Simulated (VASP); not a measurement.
# WS2 (R3m) in VASP: a series of runs, part 3 of 3

VASP 6.6.1. Earlier steps stand in the parts before.

### Step 6. Single point, PBEsol, non-collinear spin, zero start, spin-orbit coupling

INCAR

```
SYSTEM = WS2
ALGO = Normal
EDIFF = 1E-6
ENCUT = 520
GGA = PS
GGA_COMPAT = .False.
ISIF = 2
ISMEAR = -1
LASPH = .True.
LCHARG = .False.
LMAXMIX = 4
LORBIT = 11
LORBMOM = .True.
LREAL = .False.
LSORBIT = .True.
LWAVE = .False.
MAGMOM = 0 0 0 0 0 0 0 0 0
NBANDS = 39
NELM = 150
PREC = Accurate
SIGMA = 0.05
```

KPOINTS

```
k-points
0
Gamma
  7 7 7
  0 0 0
```

POSCAR

```
WS2
1.0
    1.5790000000      0.9116360751      6.1633333333
   -1.5790000000      0.9116360751      6.1633333333
    0.0000000000     -1.8232721501      6.1633333333
W S
1 2
Direct
    0.0000000000      0.0000000000      0.0000000000
    0.5810000000      0.5810000000      0.5810000000
    0.7503000000      0.7503000000      0.7503000000
```

Potentials or basis: VASP PAW PBE potentials, release 64 (W_sv, S).

Command:

```bash
cat potpaw_PBE.64/W_sv/POTCAR potpaw_PBE.64/S/POTCAR > POTCAR
mpirun -np 1 vasp_ncl > vasp.out
```

OUTCAR:

```text
SYSTEM = WS2
   EDIFF = 1E-6
   ENCUT = 520
   GGA = PS
   ISIF = 2
   ISMEAR = -1
   LASPH = .True.
   LORBIT = 11
   LREAL = .False.
   LSORBIT = .True.
   NELM = 150
   PREC = Accurate

 ion  position               nearest neighbor table
   1  0.000  0.000  0.000-   3 2.39   3 2.39   3 2.39   2 2.42   2 2.42   2 2.42
   2  0.581  0.581  0.581-   1 2.42   1 2.42   1 2.42
   3  0.750  0.750  0.750-   1 2.39   1 2.39   1 2.39

  LATTYP: Found a trigonal (rhomboedric) cell.
 ALAT       =     6.4273633094
 COS(alpha) =     0.8792940837

  Lattice vectors:

 A1 = (   1.5790000000,   0.9116360751,   6.1633333333)
 A2 = (  -1.5790000000,   0.9116360751,   6.1633333333)
 A3 = (   0.0000000000,  -1.8232721501,   6.1633333333)

Analysis of symmetry for initial positions (statically):
=====================================================================
 Subroutine PRICEL returns:
 Original cell was already a primitive cell.

 Routine SETGRP: Setting up the symmetry group for a
 trigonal (rhombohedral) supercell.

 Subroutine GETGRP returns: Found  6 space group operations
 (whereof  6 operations were pure point group operations)
 out of a pool of 12 trial point group operations.

The static configuration has the point symmetry C_3v.

Analysis of symmetry for dynamics (positions and initial velocities):
=====================================================================
 Subroutine PRICEL returns:
 Original cell was already a primitive cell.

 Routine SETGRP: Setting up the symmetry group for a
 trigonal (rhombohedral) supercell.

 Subroutine GETGRP returns: Found  6 space group operations
 (whereof  6 operations were pure point group operations)
 out of a pool of 12 trial point group operations.

The dynamic configuration has the point symmetry C_3v.

Analysis of structural, dynamic, and magnetic symmetry:
=====================================================================
 Subroutine PRICEL returns:
 Original cell was already a primitive cell.

 Routine SETGRP: Setting up the symmetry group for a
 trigonal (rhombohedral) supercell.

 Subroutine GETGRP returns: Found  6 space group operations
 (whereof  6 operations were pure point group operations)
 out of a pool of 12 trial point group operations.

The overall configuration has the point symmetry C_3v.

 Subroutine INISYM returns: Found  6 space group operations
 (whereof  6 operations are pure point group operations),
 and found     1 'primitive' translations

----------------------------------------------------------------------------------------

                                     Primitive cell

  volume of cell :      53.2317

  direct lattice vectors                    reciprocal lattice vectors
     1.579000000  0.911636075  6.163333333     0.316656111  0.182821491  0.054083288
    -1.579000000  0.911636075  6.163333333    -0.316656111  0.182821491  0.054083288
     0.000000000 -1.823272150  6.163333333     0.000000000 -0.365642982  0.054083288

  length of vectors
     6.427363309  6.427363309  6.427363309     0.369621147  0.369621147  0.369621147

  position of ions in fractional coordinates (direct lattice)
     0.000000000  0.000000000  0.000000000
[... 1129 lines left out ...]
  --------------------------------------------------------------------------------------
  -------------------------------------------------------------------------------------
  Total       -0.2024360     -0.2024360      0.1262819      0.0000000      0.0000000      0.0000000
  in kB       -6.0929529     -6.0929529      3.8008525      0.0000000      0.0000000      0.0000000
  external PRESSURE =      -2.7950178 kB  Pullay stress =       0.0000000 kB

 VOLUME and BASIS-vectors are now :
 -----------------------------------------------------------------------------
  energy-cutoff  :      520.00
  volume of cell :       53.23
      direct lattice vectors                 reciprocal lattice vectors
     1.579000000  0.911636075  6.163333333     0.316656111  0.182821491  0.054083288
    -1.579000000  0.911636075  6.163333333    -0.316656111  0.182821491  0.054083288
     0.000000000 -1.823272150  6.163333333     0.000000000 -0.365642982  0.054083288

 POSITION                                       TOTAL-FORCE (eV/Angst)
 -----------------------------------------------------------------------------------
      0.00000      0.00000      0.00000         0.000000     -0.000000     -0.598093
      0.00000      0.00000     10.74269         0.000000      0.000000      0.324355
      0.00000      0.00000     13.87305         0.000000      0.000000      0.273738
 -----------------------------------------------------------------------------------
    total drift:                               -0.000000     -0.000000      0.000009

  FREE ENERGIE OF THE ION-ELECTRON SYSTEM (eV)
  ---------------------------------------------------
  free  energy   TOTEN  =       -26.0236305237 eV

  energy  without entropy=      -26.0236298659  energy(sigma->0) =      -26.02363019

 orbital moment (x)

 # of ion     p       d       tot
 ----------------------------------------
  1        -0.000  -0.000  -0.000
  2        -0.000   0.000  -0.000
  3         0.000   0.000   0.000
 ----------------------------------------
           -0.000  -0.000  -0.000

 orbital moment (y)

 # of ion     p       d       tot
 ----------------------------------------
  1         0.000  -0.000  -0.000
  2        -0.000   0.000  -0.000
  3        -0.000   0.000  -0.000
 ----------------------------------------
           -0.000  -0.000  -0.000

 orbital moment (z)

 # of ion     p       d       tot
 ----------------------------------------
  1         0.000   0.000   0.000
  2         0.000   0.000   0.000
  3         0.000   0.000   0.000
 ----------------------------------------
            0.000   0.000   0.000

 Spin-Orbit-Coupling matrix elements

 Ion:    1  E_soc:     -1.4955296
 l=   1
     0.0000000    -0.2222626    -0.2231845
    -0.2222626     0.0000000    -0.2222626
    -0.2231845    -0.2222626     0.0000000
 l=   2
     0.0000000    -0.0051020     0.0000000    -0.0051020    -0.0224346
    -0.0051020     0.0000000    -0.0164313    -0.0043500    -0.0051020
     0.0000000    -0.0164313     0.0000000    -0.0164313     0.0000000
    -0.0051020    -0.0043500    -0.0164313     0.0000000    -0.0051020
    -0.0224346    -0.0051020     0.0000000    -0.0051020     0.0000000
 l=   3
     0.0000000     0.0000000     0.0000000     0.0000000     0.0000000     0.0000000     0.0000000
     0.0000000     0.0000000     0.0000000     0.0000000     0.0000000     0.0000000     0.0000000
     0.0000000     0.0000000     0.0000000     0.0000000     0.0000000     0.0000000     0.0000000
     0.0000000     0.0000000     0.0000000     0.0000000     0.0000000     0.0000000     0.0000000
[... 29 lines left out ...]
 l=   2
     0.0000000     0.0000000     0.0000000     0.0000000     0.0000000
     0.0000000     0.0000000     0.0000000     0.0000000     0.0000000
     0.0000000     0.0000000     0.0000000     0.0000000     0.0000000
     0.0000000     0.0000000     0.0000000     0.0000000     0.0000000
     0.0000000     0.0000000     0.0000000     0.0000000     0.0000000
 l=   3
     0.0000000     0.0000000     0.0000000     0.0000000     0.0000000     0.0000000     0.0000000
     0.0000000     0.0000000     0.0000000     0.0000000     0.0000000     0.0000000     0.0000000
     0.0000000     0.0000000     0.0000000     0.0000000     0.0000000     0.0000000     0.0000000
     0.0000000     0.0000000     0.0000000     0.0000000     0.0000000     0.0000000     0.0000000
     0.0000000     0.0000000     0.0000000     0.0000000     0.0000000     0.0000000     0.0000000
     0.0000000     0.0000000     0.0000000     0.0000000     0.0000000     0.0000000     0.0000000
     0.0000000     0.0000000     0.0000000     0.0000000     0.0000000     0.0000000     0.0000000

 total charge

# of ion       s       p       d       tot
------------------------------------------
    1        2.325   6.340   3.419  12.083
    2        1.355   2.336   0.000   3.691
    3        1.353   2.353   0.000   3.706
--------------------------------------------------
tot          5.032  11.028   3.419  19.479

 magnetization (x)

# of ion       s       p       d       tot
------------------------------------------
    1        0.000   0.000   0.000   0.000
    2        0.000   0.000   0.000   0.000
    3        0.000   0.000   0.000   0.000
--------------------------------------------------
tot          0.000   0.000   0.000   0.000

 magnetization (y)

# of ion       s       p       d       tot
------------------------------------------
    1        0.000   0.000   0.000   0.000
    2        0.000   0.000   0.000   0.000
    3       -0.000   0.000   0.000  -0.000
--------------------------------------------------
tot          0.000   0.000   0.000   0.000

 magnetization (z)

# of ion       s       p       d       tot
------------------------------------------
    1        0.000   0.000   0.000   0.000
    2        0.000   0.000   0.000   0.000
    3        0.000   0.000   0.000   0.000
--------------------------------------------------
tot          0.000   0.000   0.000   0.000
```

OSZICAR:

```text
N       E                     dE             d eps       ncg     rms          rms(c)
DAV:   1     0.242707183501E+03    0.24271E+03   -0.13100E+04  6840   0.134E+03
DAV:   2    -0.108961417448E+02   -0.25360E+03   -0.24230E+03  7400   0.380E+02
DAV:   3    -0.269786679608E+02   -0.16083E+02   -0.15773E+02  8156   0.924E+01
DAV:   4    -0.273168862202E+02   -0.33822E+00   -0.33760E+00  7887   0.142E+01
DAV:   5    -0.273231568448E+02   -0.62706E-02   -0.62700E-02  8051   0.206E+00    0.279E+01
DAV:   6    -0.262118541287E+02    0.11113E+01   -0.31207E+00  7397   0.167E+01    0.116E+01
DAV:   7    -0.260767836864E+02    0.13507E+00   -0.77566E-01  7026   0.672E+00    0.538E+00
DAV:   8    -0.260253431818E+02    0.51441E-01   -0.14079E-01  7760   0.336E+00    0.150E+00
DAV:   9    -0.260245442437E+02    0.79894E-03   -0.14719E-02  8122   0.821E-01    0.751E-01
DAV:  10    -0.260235859898E+02    0.95825E-03   -0.38935E-03  8130   0.475E-01    0.255E-01
DAV:  11    -0.260236237130E+02   -0.37723E-04   -0.47472E-04  8011   0.160E-01    0.355E-02
DAV:  12    -0.260236218355E+02    0.18775E-05   -0.46532E-05  7809   0.553E-02    0.273E-02
DAV:  13    -0.260236295887E+02   -0.77532E-05   -0.13249E-05  7611   0.286E-02    0.826E-03
DAV:  14    -0.260236305237E+02   -0.93500E-06   -0.10497E-06  6763   0.779E-03
   1 F= -.26023631E+02 E0= -.26023630E+02  d E =-.657733E-06  mag=     0.0000    -0.0000    -0.0000
```

stdout:

```text
POSCAR found type information on POSCAR W S
 POSCAR found :  2 types and       3 ions
 scaLAPACK will be used
 -----------------------------------------------------------------------------
|                                                                             |
|                                                                             |
|     You enforced a specific xc type in the INCAR file but a different       |
|     I HOPE YOU KNOW WHAT YOU ARE DOING!                                     |
|                                                                             |
 -----------------------------------------------------------------------------

 LDA part: xc-table for (Slater+PW92), standard interpolation
 POSCAR, INCAR and KPOINTS ok, starting setup
 FFT: planning ... GRIDC
 FFT: planning ... GRID_SOFT
 FFT: planning ... GRID
 WAVECAR not read
 entering main loop
```

Run time: 9.2 min. Hardware: 1 thread of Intel Xeon 6975P-C (Granite Rapids), shared host; peak memory 0.82 GiB.

Results:

| Property | Result |
| --- | --- |
| Free energy | -26.0236 eV |
| Pressure | -0.3 GPa |
| Largest force | 0.598 eV/Å |
| Net moment | 0.00 μB per cell |
| Valence electrons inside the program's atomic spheres | W 12.08; S 3.69, 3.71 |

Forces on the atoms (eV/Å):
```
W    0.000  0.000 -0.598
S    0.000  0.000  0.324
S    0.000  0.000  0.274
```

Moments on the atoms (μB; x, y, z):
```
W   0.00 0.00 0.00
S   0.00 0.00 0.00
S   0.00 0.00 0.00
```

Caveat: the PAW data sets were made with another functional, which shifts forces and pressure a little.

### Step 7. Summary

```tsv
task	level	spin	U	cell	k mesh	cutoff (eV)	smearing	gap on the mesh (eV)	pressure (GPa)	largest force (eV/Å)
single point	PBE+U	off	W d U = 2.0 eV	a = 6.427 Å, angles 28.4°, 3 atoms, atomic positions A	10 × 10 × 10	500	methfessel-paxton 0.025 eV	1.08	6.2	0.70
single point	RPBE	off	-	a = 6.427 Å, angles 28.4°, 3 atoms, atomic positions A	10 × 10 × 10	520	fermi-dirac 0.05 eV	1.13	7.2	0.62
single point	RPBE	off	-	a = 8.286 Å, angles 22.3°, 3 atoms, atomic positions B	10 × 10 × 10	520	fermi-dirac 0.05 eV	1.83	-0.1	0.01
relaxation of cell and atoms	RPBE	off	-	relaxed from a = 6.427 Å, angles 28.4°, 3 atoms, atomic positions A	10 × 10 × 10	600	fermi-dirac 0.05 eV	1.78	0.0	0.01
single point	PBEsol	non-collinear, zero start, SOC	-	a = 6.427 Å, angles 28.4°, 3 atoms, atomic positions A	7 × 7 × 7	520	fermi-dirac 0.05 eV	-	-0.3	0.60
```

Alike in all rows: potentials or basis VASP PAW PBE potentials, release 64 (W_sv, S).

The pressure there spans -0.3 GPa (PBEsol) to 7.2 GPa (RPBE); a positive pressure means that this level wants a larger cell, a negative one a smaller.

Caveats: spin-orbit coupling is left out, which moves the levels of the heavy elements (at least some runs); the PAW data sets were made with another functional, which shifts forces and pressure a little (at least some runs); the cell stands under pressure (at least some runs).

Total energies depend on the potentials used, so only differences within one code and one set of settings carry meaning.
